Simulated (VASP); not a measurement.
# Pb (Im-3m) in VASP: notebook

The runs below take Pb through single point, relaxation of cell and atoms, with PBEsol.

Program: VASP 6.6.1. These are calculated values, not measurements. Logs are shortened: lines on timing, memory, paths and dates and some standing lists are left out, and cuts for length are marked.

## Step 1: The cell of the first run

It takes space group Im-3m (No. 229, cubic). Conventional cell: a = 3.611 Å, b = 3.611 Å, c = 3.611 Å, α = 90.00°, β = 90.00°, γ = 90.00°. Within 4.1 Å of Pb (site symmetry m-3m) lie 14 Pb at 3.13 to 3.61 Å.

This isn't the form of Pb at room conditions, which is fcc.

## Step 2: Single point, PBEsol

File INCAR:

```
ALGO = Normal ; EDIFF = 1E-6
ENCUT = 500 ; GGA = PS
GGA_COMPAT = F ; ISIF = 2
ISMEAR = -1 ; LASPH = T
LCHARG = F ; LREAL = F
LWAVE = F ; NBANDS = 13
NELM = 120 ; PREC = Accurate
SIGMA = 0.05
```

File KPOINTS:

```
k-points
0
Gamma
  15 15 15
```

File POSCAR:

```
Pb
1.0
   -1.8054786992      1.8054786992      1.8054786992
    1.8054786992     -1.8054786992      1.8054786992
    1.8054786992      1.8054786992     -1.8054786992
Pb
1
Direct
    0.0000000000      0.0000000000      0.0000000000
```

Potentials or basis: VASP PAW PBE potentials, release 64 (Pb_d).

Run with:

```console
cat potpaw_PBE.64/Pb_d/POTCAR > POTCAR
mpirun -np 1 vasp_std > vasp.out
```

OUTCAR:

```text
EDIFF = 1E-6
   ENCUT = 500
   GGA = PS
   ISIF = 2
   ISMEAR = -1
   LASPH = T
   LREAL = F
   NELM = 120
   PREC = Accurate

 ion  position               nearest neighbor table
   1  0.000  0.000  0.000-

  LATTYP: Found a body centered cubic cell.
 ALAT       =     3.6109573984

  Lattice vectors:

 A1 = (  -1.8054786992,   1.8054786992,   1.8054786992)
 A2 = (   1.8054786992,  -1.8054786992,   1.8054786992)
 A3 = (   1.8054786992,   1.8054786992,  -1.8054786992)

Analysis of symmetry for initial positions (statically):
=====================================================================
 Subroutine PRICEL returns:
 Original cell was already a primitive cell.

 Routine SETGRP: Setting up the symmetry group for a
 body centered cubic supercell.

 Subroutine GETGRP returns: Found 48 space group operations
 (whereof 48 operations were pure point group operations)
 out of a pool of 48 trial point group operations.

The static configuration has the point symmetry O_h .

Analysis of symmetry for dynamics (positions and initial velocities):
=====================================================================
 Subroutine PRICEL returns:
 Original cell was already a primitive cell.

 Routine SETGRP: Setting up the symmetry group for a
 body centered cubic supercell.

 Subroutine GETGRP returns: Found 48 space group operations
 (whereof 48 operations were pure point group operations)
 out of a pool of 48 trial point group operations.

The dynamic configuration has the point symmetry O_h .

 Subroutine INISYM returns: Found 48 space group operations
 (whereof 48 operations are pure point group operations),
 and found     1 'primitive' translations

----------------------------------------------------------------------------------------

                                     Primitive cell

  volume of cell :      23.5417

  direct lattice vectors                    reciprocal lattice vectors
    -1.805478699  1.805478699  1.805478699     0.000000000  0.276934865  0.276934865
     1.805478699 -1.805478699  1.805478699     0.276934865  0.000000000  0.276934865
     1.805478699  1.805478699 -1.805478699     0.276934865  0.276934865  0.000000000

  length of vectors
     3.127180839  3.127180839  3.127180839     0.391645042  0.391645042  0.391645042

  position of ions in fractional coordinates (direct lattice)
     0.000000000  0.000000000  0.000000000

  ion indices of the primitive-cell ions
   primitive index   ion index
                 1           1

----------------------------------------------------------------------------------------

 KPOINTS: k-points

Automatic generation of k-mesh.
 Grid dimensions read from file:
 generate k-points for:   15   15   15

 Generating k-lattice:

  Cartesian coordinates                     Fractional coordinates (reciprocal lattice)
     0.000000000  0.018462324  0.018462324     0.066666667  0.000000000  0.000000000
     0.018462324  0.000000000  0.018462324     0.000000000  0.066666667  0.000000000
     0.018462324  0.018462324  0.000000000     0.000000000  0.000000000  0.066666667

  Length of vectors
     0.026109669  0.026109669  0.026109669

  Shift w.r.t. Gamma in fractional coordinates (k-lattice)
     0.000000000  0.000000000  0.000000000

 Subroutine IBZKPT returns following result:
 ===========================================

 Found    120 irreducible k-points:

 Following reciprocal coordinates:
            Coordinates               Weight
  0.000000  0.000000  0.000000      1.000000
  0.066667  0.000000  0.000000     12.000000
  0.133333  0.000000  0.000000     12.000000
  0.200000  0.000000  0.000000     12.000000
  0.266667  0.000000  0.000000     12.000000
  0.333333  0.000000  0.000000     12.000000
[... 16 lines left out ...]
  0.333333  0.200000  0.000000     48.000000
  0.400000  0.200000  0.000000     24.000000
 [... further k-points ...]
   k-points           NKPTS =    120   k-points in BZ     NKDIM =    120   number of bands    NBANDS=     13
   number of dos      NEDOS =    301   number of ions     NIONS =      1
   total plane-waves  NPLWV =  13824
   dimension x,y,z NGX =    24 NGY =   24 NGZ =   24
   dimension x,y,z NGXF=    48 NGYF=   48 NGZF=   48
   ions per type =               1
   NGX,Y,Z   is equivalent  to a cutoff of  12.76, 12.76, 12.76 a.u.
   NGXF,Y,Z  is equivalent  to a cutoff of  25.52, 25.52, 25.52 a.u.
 SYSTEM =  unknown system
   PREC   = accura    normal or accurate (medium, high low for compatibility)
   ISTART =      0    job   : 0-new  1-cont  2-samecut
   ICHARG =      2    charge: 1-file 2-atom 10-const
   ISPIN  =      1    spin polarized calculation?
   LNONCOLLINEAR =      F non collinear calculations
   LSORBIT =      F    spin-orbit coupling
   LASPH  =      T    aspherical Exc in radial PAW
   ENCUT  =  500.0 eV  36.75 Ry    6.06 a.u.   5.70  5.70  5.70*2*pi/ulx,y,z
   NELM   =    120;   NELMIN=  2; NELMDL= -5     # of ELM steps
   EDIFF  = 0.1E-05   stopping-criterion for ELM
   LREAL  =      F    real-space projection
   EDIFFG = 0.1E-04   stopping-criterion for IOM
   NSW    =      0    number of steps for IOM
   IBRION =     -1    ionic relax: 0-MD 1-quasi-New 2-CG
   NFREE  =      0    steps in history (QN), initial steepest desc. (CG)
   ISIF   =      2    stress and relaxation
   ISYM   =      2    0-nonsym 1-usesym 2-fastsym
   POTIM  = 0.5000    time-step for ionic-motion
   TEBEG  =    0.0;   TEEND  =   0.0 temperature during run
   PSTRESS=    0.0 pullay stress
   NELECT =      14.0000    total number of electrons
   NUPDOWN=      -1.0000    fix difference up-down
   EMIN   =  10.00;   EMAX   =-10.00  energy-range for DOS
   EFERMI =   0.00;   METHOD = LEGACY
   ISMEAR =    -1;   SIGMA  =   0.05  broadening in eV -4-tet -1-fermi 0-gaus
   EFERMI_NEDOS =   21; number of points for ismear=-14 and -15
   IALGO  =     38    algorithm
   IMIX   =      4    mixing-type and parameters
     AMIX     =   0.40;   BMIX     =  1.00
     AMIX_MAG =   1.60;   BMIX_MAG =  1.00
  volume/ion in A,a.u.               =      23.54       158.87
  Fermi-wavevector in a.u.,A,eV,Ry     =   1.376697  2.601581 25.787062  1.895296
  Thomas-Fermi vector in A             =   2.501918
   LORBIT       =      0    0 simple, 1 ext, 2 COOP (PROOUT), +10 PAW based schemes
   GGA     = PS    functional components
   LHFCALC =     F    Hartree Fock is set to
   AEXX    =    0.0000 exact exchange contribution
   IVDW    =     0    specifies the selected vdW correction
   LEPSILON=     F    determine dielectric tensor
   LRPA    =     F    only Hartree local field effects (RPA)
 non-spin polarized calculation
  energy-cutoff  :      500.00
  volume of cell :       23.54
 maximum number of plane-waves:       610
   NGX = 11   NGY = 11   NGZ = 11

 number of electron      13.9999995 magnetization

 Free energy of the ion-electron system (eV)
  ---------------------------------------------------
  ext. energy  EPLUGINS =         0.00000000
  ---------------------------------------------------
  free energy    TOTEN  =        -3.64213970 eV

  energy without entropy =       -3.63806063  energy(sigma->0) =       -3.64010017

 E-fermi :  10.3436     XC(G=0): -11.6237

 val. band max:       10.3387446218   @ k =   0.2667   0.2000   0.2000
 cond. band min:      10.4315384595   @ k =  -0.2667   0.3333   0.0667
 fundamental gap:      0.0927938377
 Fermi energy:        10.3435730783

 k-point     1 :       0.0000    0.0000    0.0000
  band No.  band energies     occupation
      1      -7.0945      2.00000
      2      -7.0945      2.00000
      3      -7.0945      2.00000
      4      -6.6165      2.00000
      5      -6.6165      2.00000
      6      -3.4705      2.00000
      7      20.5348      0.00000
      8      20.5348      0.00000
      9      20.5348      0.00000
     10      21.6827      0.00000
     11      21.6827      0.00000
     12      21.6827      0.00000
     13      25.8854      0.00000

 k-point     2 :       0.0667    0.0000    0.0000
  band No.  band energies     occupation
      1      -7.1029      2.00000
      2      -7.0870      2.00000
      3      -7.0631      2.00000
      4      -6.6257      2.00000
      5      -6.6168      2.00000
      6      -3.3543      2.00000
      7      19.2488      0.00000
      8      20.0644      0.00000
      9      20.2369      0.00000
     10      21.3298      0.00000
     11      21.6050      0.00000
     12      21.6752      0.00000
     13      26.1606      0.00000

 k-point     3 :       0.1333    0.0000    0.0000
  band No.  band energies     occupation
      1      -7.1264      2.00000
      2      -7.0709      2.00000
      3      -6.9731      2.00000
      4      -6.6494      2.00000
      5      -6.6176      2.00000
      6      -3.0014      2.00000
      7      16.7191      0.00000
      8      18.9988      0.00000
      9      19.4184      0.00000
     10      20.8522      0.00000
     11      21.4155      0.00000
     12      21.9654      0.00000
     13      26.2265      0.00000

 k-point     4 :       0.2000    0.0000    0.0000
  band No.  band energies     occupation
      1      -7.1608      2.00000
      2      -7.0633      2.00000
      3      -6.8375      2.00000
      4      -6.6746      2.00000
      5      -6.6186      2.00000
      6      -2.4045      2.00000
      7      14.0451      0.00000
      8      17.7830      0.00000
      9      18.4613      0.00000
     10      20.4096      0.00000
     11      21.1914      0.00000
     12      22.5924      0.00000
     13      26.2162      0.00000

 k-point     5 :       0.2667    0.0000    0.0000
  band No.  band energies     occupation
      1      -7.2001      2.00000
      2      -7.0804      2.00000
      3      -6.6845      2.00000
      4      -6.6771      2.00000
      5      -6.6194      2.00000
      6      -1.5617      2.00000
      7      11.4650      0.00000
      8      16.6445      0.00000
      9      17.5926      0.00000
     10      20.0629      0.00000
     11      20.9861      0.00000
     12      23.4768      0.00000
     13      26.1925      0.00000
[... 257 lines left out ...]
 k-point    22 :       0.2667    0.2000   -0.0000
  band No.  band energies     occupation
      1      -7.2084      2.00000
      2      -7.0234      2.00000
      3      -6.6881      2.00000
      4      -6.6770      2.00000
      5      -6.4996      2.00000
      6       0.8730      2.00000
      7       8.3130      2.00000
      8      11.3446      0.00000
      9      15.7710      0.00000
     10      21.6440      0.00000
     11      22.8206      0.00000
     12      25.6911      0.00000
     13      27.3059      0.00000

 k-point    23 :       0.3333    0.2000    0.0000
  band No.  band energies     occupation
      1      -7.2208      2.00000
      2      -7.0221      2.00000
      3      -6.6935      2.00000
      4      -6.6553      2.00000
      5      -6.4599      2.00000
      6       2.0611      2.00000
      7       6.7111      2.00000
      8      10.7327      0.00083
      9      15.4617      0.00000
     10      21.5026      0.00000
     11      23.7592      0.00000
     12      25.4371      0.00000
     13      26.3702      0.00000

 k-point    24 :       0.4000    0.2000    0.0000
  band No.  band energies     occupation
      1      -7.2253      2.00000
      2      -7.0234      2.00000
      3      -6.6969      2.00000
      4      -6.6439      2.00000
      5      -6.4457      2.00000
      6       2.7447      2.00000
      7       5.8749      2.00000
      8      10.5397      0.03879
      9      15.3567      0.00000
     10      21.4545      0.00000
     11      24.6743      0.00000
     12      24.8379      0.00000
     13      25.9199      0.00000

 [... further k-points ...]

------------------------ aborting loop because EDIFF is reached ----------------------------------------

  FORCE on cell =-STRESS in cart. coord.  units (eV):
  Direction    XX          YY          ZZ          XY          YZ          ZX
  --------------------------------------------------------------------------------------
  -------------------------------------------------------------------------------------
  Total        2.9244259      2.9244259      2.9244259     -0.0000000     -0.0000000      0.0000000
  in kB      199.0279660    199.0279660    199.0279660     -0.0000000     -0.0000000      0.0000000
  external PRESSURE =     199.0279660 kB  Pullay stress =       0.0000000 kB

 VOLUME and BASIS-vectors are now :
 -----------------------------------------------------------------------------
  energy-cutoff  :      500.00
  volume of cell :       23.54
      direct lattice vectors                 reciprocal lattice vectors
    -1.805478699  1.805478699  1.805478699     0.000000000  0.276934865  0.276934865
     1.805478699 -1.805478699  1.805478699     0.276934865  0.000000000  0.276934865
     1.805478699  1.805478699 -1.805478699     0.276934865  0.276934865  0.000000000

 POSITION                                       TOTAL-FORCE (eV/Angst)
 -----------------------------------------------------------------------------------
      0.00000      0.00000      0.00000         0.000000      0.000000     -0.000000
 -----------------------------------------------------------------------------------
    total drift:                                0.000000      0.000000      0.000000

  FREE ENERGIE OF THE ION-ELECTRON SYSTEM (eV)
  ---------------------------------------------------
  free  energy   TOTEN  =        -3.6421397040 eV

  energy  without entropy=       -3.6380606331  energy(sigma->0) =       -3.64010017
```

Wall time 14 s (1 thread of Intel Xeon 8481C, shared host); peak memory 0.16 GiB.

Results:

```
Free energy            : -3.6421 eV
Pressure               : 19.9 GPa
Band gap on the k mesh : zero (bands 7 and 8 overlap by 13.02 eV)
```

Levels at points of the mesh, in eV from the Fermi level:
| k point | band 4 | band 5 | band 6 | band 7 | band 8 | band 9 | band 10 | band 11 |
| --- | --- | --- | --- | --- | --- | --- | --- | --- |
| (0.00, 0.00, 0.00) | -16.96 | -16.96 | -13.81 | 10.19 | 10.19 | 10.19 | 11.34 | 11.34 |

Caveat: the cell stands under pressure; the PAW data sets were made with another functional, which shifts forces and pressure a little; spin-orbit coupling is left out, which moves the levels of the heavy elements.

## Step 3: Relaxation of cell and atoms, PBEsol, target pressure 20 GPa, at which the enthalpy is minimised

This run uses another cell than the first one, of 23.63 Å³/atom.

File INCAR:

```
PREC = Accurate
ENCUT = 500
EDIFF = 1E-7
ISMEAR = -1
SIGMA = 0.05
LREAL = F
LASPH = T
NELM = 120
ALGO = Normal
ISIF = 3
LWAVE = F
LCHARG = F
GGA = PS
IBRION = 2
NSW = 60
EDIFFG = -0.005
PSTRESS = 200.0
GGA_COMPAT = F
NELMIN = 4
```

File KPOINTS:

```
regular mesh
0
Gamma
  15 15 15
```

File POSCAR:

```
Pb
1.0
   -1.8076267305      1.8076267305      1.8076267305
    1.8076267305     -1.8076267305      1.8076267305
    1.8076267305      1.8076267305     -1.8076267305
Pb
1
Direct
    0.0000000000      0.0000000000      0.0000000000
```

Potentials or basis: VASP PAW PBE potentials, release 64 (Pb_d).

Run with:

```console
cat potpaw_PBE.64/Pb_d/POTCAR > POTCAR
mpirun -np 1 vasp_std > vasp.out
```

It took 42 s on 1 thread of Intel Xeon 8481C, shared host; peak memory 0.16 GiB.

Results (log left out):

| Quantity | Value |
| --- | --- |
| Free energy | -3.6402 eV |
| Relaxed volume | 23.53 Å³/atom |
| Relaxed cell | a = 3.126 Å, b = 3.126 Å, c = 3.126 Å, α = 109.47°, β = 109.47°, γ = 109.47° |
| Space group after relaxing (to 0.1 Å) | Im-3m (No. 229) |
| Energy change on relaxing (the run minimises the enthalpy) | +12.3 meV/atom |
| Ionic steps | 3 |
| Pressure after relaxing | 20.0 GPa |
| Band gap on the k mesh | zero (bands 7 and 8 overlap by 13.03 eV) |

Step by step:
| step | energy change (eV) | largest force (eV/Å) | pressure (GPa) | volume (Å³) |
| --- | --- | --- | --- | --- |
| 1 | 0.0000 | 0.0000 | 19.45 | 23.63 |
| 2 | 0.0350 | 0.0000 | 21.03 | 23.35 |
| 3 | 0.0123 | 0.0000 | 20.00 | 23.53 |

Final structure:
```xyz
1
Lattice="-1.8051 1.8051 1.8051 1.8051 -1.8051 1.8051 1.8051 1.8051 -1.8051" Properties=species:S:1:pos:R:3 pbc="T T T"
Pb    0.0000    0.0000    0.0000
```

Levels at points of the mesh, in eV from the Fermi level:
| k point | band 5 | band 6 | band 7 | band 8 | band 9 | band 10 |
| --- | --- | --- | --- | --- | --- | --- |
| (0.00, 0.00, 0.00) | -16.96 | -13.82 | 10.20 | 10.20 | 10.20 | 11.34 |

Caveat: the cell is relaxed towards a set pressure, so the run minimises the enthalpy, not the energy; the PAW data sets were made with another functional, which shifts forces and pressure a little; spin-orbit coupling is left out, which moves the levels of the heavy elements.

## Step 4: Single point, PBEsol

File INCAR:

```
SYSTEM = Pb
ALGO = Normal
EDIFF = 1E-6
ENCUT = 500
GGA = PS
GGA_COMPAT = .FALSE.
ISIF = 2
ISMEAR = -1
LASPH = .TRUE.
LCHARG = .FALSE.
LREAL = .FALSE.
LWAVE = .FALSE.
NBANDS = 13
NELM = 120
PREC = Accurate
SIGMA = 0.05
```

File KPOINTS:

```
k-points
0
G
  15 15 15
  0 0 0
```

File POSCAR:

```
Pb
1.0
   -1.8054786992      1.8054786992      1.8054786992
    1.8054786992     -1.8054786992      1.8054786992
    1.8054786992      1.8054786992     -1.8054786992
Pb
1
Direct
    0.0000000000      0.0000000000      0.0000000000
```

Run with:

```console
cat potpaw_PBE.64/Pb_d/POTCAR > POTCAR
mpirun -np 1 vasp_std > vasp.out
```

It took 15 s on 1 thread of Intel Xeon 8481C, shared host; peak memory 0.16 GiB.

Results (log left out):

```yaml
Free_energy: -3.6421 eV
Pressure: 19.9 GPa
Band_gap_on_the_k_mesh: zero (bands 7 and 8 overlap by 13.02 eV)
```

Levels at points of the mesh, in eV from the Fermi level:
| k point | band 4 | band 5 | band 6 | band 7 | band 8 | band 9 | band 10 | band 11 |
| --- | --- | --- | --- | --- | --- | --- | --- | --- |
| (0.00, 0.00, 0.00) | -16.96 | -16.96 | -13.81 | 10.19 | 10.19 | 10.19 | 11.34 | 11.34 |

Caveat: the cell stands under pressure; the PAW data sets were made with another functional, which shifts forces and pressure a little; spin-orbit coupling is left out, which moves the levels of the heavy elements.

The gap in the log of VASP goes by the Fermi energy; the results here count the filled bands.